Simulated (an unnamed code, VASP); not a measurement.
One calculation of Cd, two programs

```
CELL_PARAMETERS angstrom
1.68375 0.97107 2.44235
-1.62134 0.96120 2.40512
0.02266 -1.79389 2.37128
ATOMIC_POSITIONS crystal
Cd 0.00566 0.99975 0.99666
```

Change from the starting cell: cell strained at random at fixed volume.

Alike in both runs: functional r2SCANh; k mesh 5 × 5 × 5; occupations methfessel-paxton of order 1, width 0.1 eV; non-collinear spin, spin-orbit coupling.

|  | VASP | unnamed code |
| --- | --- | --- |
| version | VASP 6.6.1 | unnamed code |
| potentials or method | VASP PAW PBE potentials, release 64 (Cd) | unnamed-code PAW |
| plane-wave cutoff (eV) | 520 | 500 |
| valence electrons in the cell | 12 | 20 |
| task | single point | atomic charges |

|  | VASP | unnamed code | unnamed code less VASP |
| --- | --- | --- | --- |
| pressure (GPa) | 0.5 | 0.3 | -0.22 |
| traceless stress, the component that is largest in VASP (GPa) | 1.90 | 1.77 | -0.126 |

VASP's potentials were made for PBE, not for r2SCANh. The functional is the same, so the differences come from potentials, cutoffs and numerics. VASP's potentials hold 12 valence electrons a cell and the unnamed code's 20, so a difference there can come from the potentials and not from the codes.

The k mesh is coarse, so the values compare programs but aren't converged.

How long it took:

|  | VASP | unnamed code |
| --- | --- | --- |
| wall time | not given | 114 s |
| run on | 4 cores (one MPI rank each) | 2 threads |
| processor | Intel Xeon Platinum 8259CL (Skylake/Cascade Lake) | Arm Neoverse V1 |
| launch command | `mpirun -np 4 vasp_ncl > vasp.out` | `dft run input.yaml --threads 2 --pin off --max-ram 5632MiB --backend cpu --events-out ev --progress --plain --runs-dir out` |

Each time is that of a single run on a host shared with other jobs, which can slow it. A time includes anything else that the run computed. The unnamed code was a development build.
